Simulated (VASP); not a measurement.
# TeRu (Imm2) in VASP: single point with PBEsol

Aim: the single point of TeRu with PBEsol.

All numbers are computed with VASP 6.6.1; they aren't measurements. Logs are shortened: lines on timing, memory, paths and dates and some standing lists are left out, and cuts for length are marked.

## (1) The cell of the first run

Symmetry: Imm2, No. 44, orthorhombic system. The conventional cell has a = 4.111 Å, b = 4.111 Å, c = 5.814 Å, α = 90.00°, β = 90.00°, γ = 90.00°. Within 3.2 Å of Ru (site symmetry mm2) lie 4 Te at 2.45 to 2.59 Å. Within 3.2 Å of Te (site symmetry mm2) lie 4 Ru at 2.45 to 2.59 Å.

## (2) Single point, PBEsol (atom 1 (Ru) moved 0.12 Å along z)

Input file INCAR:

```
SYSTEM = TeRu
  ALGO = Normal
  EDIFF = 1E-6
  ENCUT = 520
  GGA = PS
  ISIF = 2
  ISMEAR = 0
  LASPH = .True.
  LCHARG = .False.
  LREAL = .False.
  LWAVE = .False.
  NBANDS = 17
  NELM = 80
  PREC = Accurate
  SIGMA = 0.05
```

Input file KPOINTS:

```
k-points
0
Gamma
  8 8 8
  0 0 0
```

Input file POSCAR:

```
TeRu
1.0
    0.0000000000      2.9070868265      2.9070868265
    2.9070868265      0.0000000000      2.9070868265
    2.9070868265      2.9070868265      0.0000000000
Ru Te
1 1
Direct
    0.0206392184      0.0206392184     -0.0206392184
    0.2500000000      0.2500000000      0.2500000000
```

Potentials or basis: VASP PAW PBE potentials, release 64 (Ru_pv, Te).

Command:

```console
$ cat potpaw_PBE.64/Ru_pv/POTCAR potpaw_PBE.64/Te/POTCAR > POTCAR
$ mpirun -np 1 vasp_std > vasp.out
```

OUTCAR:

```text
SYSTEM = TeRu
   EDIFF = 1E-6
   ENCUT = 520
   GGA = PS
   ISIF = 2
   ISMEAR = 0
   LASPH = .True.
   LREAL = .False.
   NELM = 80
   PREC = Accurate

 ion  position               nearest neighbor table
   1  0.021  0.021  0.979-   2 2.45   2 2.45   2 2.59   2 2.59
   2  0.250  0.250  0.250-   1 2.45   1 2.45   1 2.59   1 2.59

  LATTYP: Found a face centered cubic cell.
 ALAT       =     5.8141736530

  Lattice vectors:

 A1 = (   0.0000000000,   2.9070868265,   2.9070868265)
 A2 = (   2.9070868265,   0.0000000000,   2.9070868265)
 A3 = (   2.9070868265,   2.9070868265,   0.0000000000)

Analysis of symmetry for initial positions (statically):
=====================================================================
 Subroutine PRICEL returns:
 Original cell was already a primitive cell.

 Routine SETGRP: Setting up the symmetry group for a
 face centered cubic supercell.

 Subroutine GETGRP returns: Found  4 space group operations
 (whereof  4 operations were pure point group operations)
 out of a pool of 48 trial point group operations.

The static configuration has the point symmetry C_2v.

Analysis of symmetry for dynamics (positions and initial velocities):
=====================================================================
 Subroutine PRICEL returns:
 Original cell was already a primitive cell.

 Routine SETGRP: Setting up the symmetry group for a
 face centered cubic supercell.

 Subroutine GETGRP returns: Found  4 space group operations
 (whereof  4 operations were pure point group operations)
 out of a pool of 48 trial point group operations.

The dynamic configuration has the point symmetry C_2v.

 Subroutine INISYM returns: Found  4 space group operations
 (whereof  4 operations are pure point group operations),
 and found     1 'primitive' translations

----------------------------------------------------------------------------------------

                                     Primitive cell

  volume of cell :      49.1365

  direct lattice vectors                    reciprocal lattice vectors
     0.000000000  2.907086827  2.907086827    -0.171993487  0.171993487  0.171993487
     2.907086827  0.000000000  2.907086827     0.171993487 -0.171993487  0.171993487
     2.907086827  2.907086827  0.000000000     0.171993487  0.171993487 -0.171993487

  length of vectors
     4.111241617  4.111241617  4.111241617     0.297901458  0.297901458  0.297901458

  position of ions in fractional coordinates (direct lattice)
     0.020639218  0.020639218  0.979360782
     0.250000000  0.250000000  0.250000000

  ion indices of the primitive-cell ions
   primitive index   ion index
                 1           1
                 2           2

----------------------------------------------------------------------------------------

 KPOINTS: k-points

Automatic generation of k-mesh.
 Grid dimensions read from file:
 generate k-points for:    8    8    8

 Generating k-lattice:

  Cartesian coordinates                     Fractional coordinates (reciprocal lattice)
    -0.021499186  0.021499186  0.021499186     0.125000000  0.000000000  0.000000000
     0.021499186 -0.021499186  0.021499186     0.000000000  0.125000000  0.000000000
     0.021499186  0.021499186 -0.021499186     0.000000000  0.000000000  0.125000000

  Length of vectors
     0.037237682  0.037237682  0.037237682

  Shift w.r.t. Gamma in fractional coordinates (k-lattice)
     0.000000000  0.000000000  0.000000000

 Subroutine IBZKPT returns following result:
 ===========================================

 Found     95 irreducible k-points:

 Following reciprocal coordinates:
            Coordinates               Weight
  0.000000  0.000000  0.000000      1.000000
  0.125000  0.000000  0.000000      4.000000
  0.000000  0.000000  0.125000      4.000000
  0.250000  0.000000  0.000000      4.000000
  0.000000  0.000000  0.250000      4.000000
  0.375000  0.000000  0.000000      4.000000
[... 16 lines left out ...]
  0.125000  0.125000 -0.375000      4.000000
 -0.375000  0.125000  0.000000      4.000000
 [... further k-points ...]
   k-points           NKPTS =     95   k-points in BZ     NKDIM =     95   number of bands    NBANDS=     17
   number of dos      NEDOS =    301   number of ions     NIONS =      2
   total plane-waves  NPLWV =  32768
   dimension x,y,z NGX =    32 NGY =   32 NGZ =   32
   dimension x,y,z NGXF=    64 NGYF=   64 NGZF=   64
   ions per type =               1   1
   NGX,Y,Z   is equivalent  to a cutoff of  12.94, 12.94, 12.94 a.u.
   NGXF,Y,Z  is equivalent  to a cutoff of  25.88, 25.88, 25.88 a.u.
 SYSTEM =  TeRu
   PREC   = accura    normal or accurate (medium, high low for compatibility)
   ISTART =      0    job   : 0-new  1-cont  2-samecut
   ICHARG =      2    charge: 1-file 2-atom 10-const
   ISPIN  =      1    spin polarized calculation?
   LNONCOLLINEAR =      F non collinear calculations
   LSORBIT =      F    spin-orbit coupling
   LASPH  =      T    aspherical Exc in radial PAW
   ENCUT  =  520.0 eV  38.22 Ry    6.18 a.u.   7.64  7.64  7.64*2*pi/ulx,y,z
   NELM   =     80;   NELMIN=  2; NELMDL= -5     # of ELM steps
   EDIFF  = 0.1E-05   stopping-criterion for ELM
   LREAL  =      F    real-space projection
   EDIFFG = 0.1E-04   stopping-criterion for IOM
   NSW    =      0    number of steps for IOM
   IBRION =     -1    ionic relax: 0-MD 1-quasi-New 2-CG
   NFREE  =      0    steps in history (QN), initial steepest desc. (CG)
   ISIF   =      2    stress and relaxation
   ISYM   =      2    0-nonsym 1-usesym 2-fastsym
   POTIM  = 0.5000    time-step for ionic-motion
   TEBEG  =    0.0;   TEEND  =   0.0 temperature during run
   PSTRESS=    0.0 pullay stress
   NELECT =      20.0000    total number of electrons
   NUPDOWN=      -1.0000    fix difference up-down
   EMIN   =  10.00;   EMAX   =-10.00  energy-range for DOS
   EFERMI =   0.00;   METHOD = LEGACY
   ISMEAR =     0;   SIGMA  =   0.05  broadening in eV -4-tet -1-fermi 0-gaus
   EFERMI_NEDOS =   21; number of points for ismear=-14 and -15
   IALGO  =     38    algorithm
   IMIX   =      4    mixing-type and parameters
     AMIX     =   0.40;   BMIX     =  1.00
     AMIX_MAG =   1.60;   BMIX_MAG =  1.00
  volume/ion in A,a.u.               =      24.57       165.79
  Fermi-wavevector in a.u.,A,eV,Ry     =   1.213250  2.292709 20.027431  1.471975
  Thomas-Fermi vector in A             =   2.348708
   LORBIT       =      0    0 simple, 1 ext, 2 COOP (PROOUT), +10 PAW based schemes
   GGA     = PS    functional components
   LHFCALC =     F    Hartree Fock is set to
   AEXX    =    0.0000 exact exchange contribution
   IVDW    =     0    specifies the selected vdW correction
   LEPSILON=     F    determine dielectric tensor
   LRPA    =     F    only Hartree local field effects (RPA)
 non-spin polarized calculation
 Gauss-broadening in eV      SIGMA  =   0.05
  energy-cutoff  :      520.00
  volume of cell :       49.14
 maximum number of plane-waves:      1363
   NGX = 15   NGY = 15   NGZ = 15

 number of electron      20.0000001 magnetization

 Free energy of the ion-electron system (eV)
  ---------------------------------------------------
  ext. energy  EPLUGINS =         0.00000000
  ---------------------------------------------------
  free energy    TOTEN  =       -12.76400314 eV

  energy without entropy =      -12.76140705  energy(sigma->0) =      -12.76270510

 E-fermi :   7.2425     XC(G=0): -10.4680

 val. band max:        7.2410131689   @ k =   0.3750   0.0000   0.5000
 cond. band min:       7.2717082223   @ k =   0.1250   0.5000   0.3750
 fundamental gap:      0.0306950534
 Fermi energy:         7.2424510010

 k-point     1 :       0.0000    0.0000    0.0000
  band No.  band energies     occupation
      1     -34.9674      2.00000
      2     -34.8807      2.00000
      3     -34.8125      2.00000
      4      -5.6712      2.00000
      5       2.7511      2.00000
      6       2.8925      2.00000
[... 9 lines left out ...]
     16      13.9263      0.00000
     17      17.4800      0.00000

 k-point     2 :       0.1250    0.0000    0.0000
  band No.  band energies     occupation
      1     -34.9678      2.00000
      2     -34.8818      2.00000
      3     -34.8141      2.00000
      4      -5.5537      2.00000
      5       2.7946      2.00000
      6       2.8112      2.00000
[... 9 lines left out ...]
     16      14.1443      0.00000
     17      17.7259      0.00000

 k-point     3 :       0.0000    0.0000    0.1250
  band No.  band energies     occupation
      1     -34.9697      2.00000
      2     -34.8818      2.00000
      3     -34.8129      2.00000
      4      -5.5462      2.00000
      5       2.6175      2.00000
      6       2.9509      2.00000
[... 9 lines left out ...]
     16      14.2297      0.00000
     17      17.6590      0.00000

 k-point     4 :       0.2500    0.0000    0.0000
  band No.  band energies     occupation
      1     -34.9688      2.00000
      2     -34.8847      2.00000
      3     -34.8176      2.00000
      4      -5.2513      2.00000
      5       2.4334      2.00000
      6       2.9498      2.00000
[... 9 lines left out ...]
     16      14.7836      0.00000
     17      17.6507      0.00000
[... 343 lines left out ...]
      1     -34.9833      2.00000
      2     -34.8881      2.00000
      3     -34.8162      2.00000
      4      -4.6639      2.00000
      5       2.0509      2.00000
      6       3.2422      2.00000
[... 9 lines left out ...]
     16      16.7124      0.00000
     17      17.8412      0.00000

 k-point    23 :       0.1250    0.1250   -0.3750
  band No.  band energies     occupation
      1     -34.9821      2.00000
      2     -34.8897      2.00000
      3     -34.8157      2.00000
      4      -4.6670      2.00000
      5       2.0589      2.00000
      6       3.2649      2.00000
[... 9 lines left out ...]
     16      16.6261      0.00000
     17      18.0319      0.00000

 k-point    24 :      -0.3750    0.1250    0.0000
  band No.  band energies     occupation
      1     -34.9703      2.00000
      2     -34.8888      2.00000
      3     -34.8228      2.00000
      4      -4.7748      2.00000
      5       2.1355      2.00000
      6       2.9260      2.00000
[... 9 lines left out ...]
     16      16.2276      0.00000
     17      18.3174      0.00000

 [... further k-points ...]

------------------------ aborting loop because EDIFF is reached ----------------------------------------

  FORCE on cell =-STRESS in cart. coord.  units (eV):
  Direction    XX          YY          ZZ          XY          YZ          ZX
  --------------------------------------------------------------------------------------
  -------------------------------------------------------------------------------------
  Total        0.3694913      0.3694913     -0.0737711      1.8757104      0.0000000      0.0000000
  in kB       12.0478852     12.0478852     -2.4054291     61.1606882      0.0000000      0.0000000
  external PRESSURE =       7.2301138 kB  Pullay stress =       0.0000000 kB

 VOLUME and BASIS-vectors are now :
 -----------------------------------------------------------------------------
  energy-cutoff  :      520.00
  volume of cell :       49.14
      direct lattice vectors                 reciprocal lattice vectors
     0.000000000  2.907086827  2.907086827    -0.171993487  0.171993487  0.171993487
     2.907086827  0.000000000  2.907086827     0.171993487 -0.171993487  0.171993487
     2.907086827  2.907086827  0.000000000     0.171993487  0.171993487 -0.171993487

 POSITION                                       TOTAL-FORCE (eV/Angst)
 -----------------------------------------------------------------------------------
      2.90709      2.90709      0.12000         0.000000      0.000000     -1.567408
      1.45354      1.45354      1.45354        -0.000000     -0.000000      1.567408
 -----------------------------------------------------------------------------------
    total drift:                                0.000001      0.000001      0.000249

  FREE ENERGIE OF THE ION-ELECTRON SYSTEM (eV)
  ---------------------------------------------------
  free  energy   TOTEN  =       -12.7640031417 eV

  energy  without entropy=      -12.7614070543  energy(sigma->0) =      -12.76270510
```

Run time: 32 s. Hardware: 1 thread of AMD EPYC 9R45 (Zen 5), shared host; peak memory 0.2 GiB.

Results:

* Free energy: -12.7640 eV
* Pressure: 0.7 GPa
* Largest force: 1.567 eV/Å
* Band gap on the k mesh: zero (bands 10 and 11 overlap by 3.40 eV)

Forces in eV/Å, atoms in the order of the input:
```
Ru   0.000  0.000 -1.567
Te   0.000  0.000  1.567
```

Caveat: the cell differs from its parent crystal (atom 1 (Ru) moved 0.12 Å along z); the PAW data sets were made with another functional, which shifts forces and pressure a little; spin-orbit coupling is left out, which moves the levels of the heavy elements.
